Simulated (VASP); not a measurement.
Cu, 1 atom in the cell. The structure is cubic, space group Fm-3m (No. 225). Conventional cell: a = 3.568 Å, b = 3.568 Å, c = 3.568 Å, α = 90.00°, β = 90.00°, γ = 90.00°. Within 3.3 Å of Cu (site symmetry m-3m) lie 12 Cu at 2.52 Å. 

- Program: VASP 6.6.1
- Task: single point
- Functional: HSE06
- Potentials or basis: VASP PAW PBE potentials, release 64 (Cu_sv_GW)
- Cutoff: 610 eV
- k mesh: 6 × 6 × 6
- Occupations: fermi-dirac, width 0.1 eV
- Spin: no spin polarisation
- Dipole correction: no
- Grid for exact exchange (PRECFOCK): Normal
- Further INCAR settings: ALGO = Normal; EDIFF = 1e-06; NBANDS = 16
- Share of exact exchange: 0.25
- Screening parameter: 0.2079 1/Å

Potentials or basis: VASP PAW PBE potentials, release 64 (Cu_sv_GW).

Launch:

```sh
$ cat potpaw_PBE.64/Cu_sv_GW/POTCAR > POTCAR
$ cp INCAR.step1 INCAR
$ mpirun -np 1 vasp_std > vasp.out
$ cp INCAR.step2 INCAR
$ mpirun -np 1 vasp_std > vasp.out
```

Hardware: 1 thread of Intel(R) Xeon(R) Platinum 8488C (Sapphire Rapids), with other jobs on the host.

Task: Estimate the wall time of this run.

Result: Run time: 21 min on 1 thread of Intel(R) Xeon(R) Platinum 8488C (Sapphire Rapids), with other jobs on the host, peak memory 0.24 GiB. Counts: k points 16.
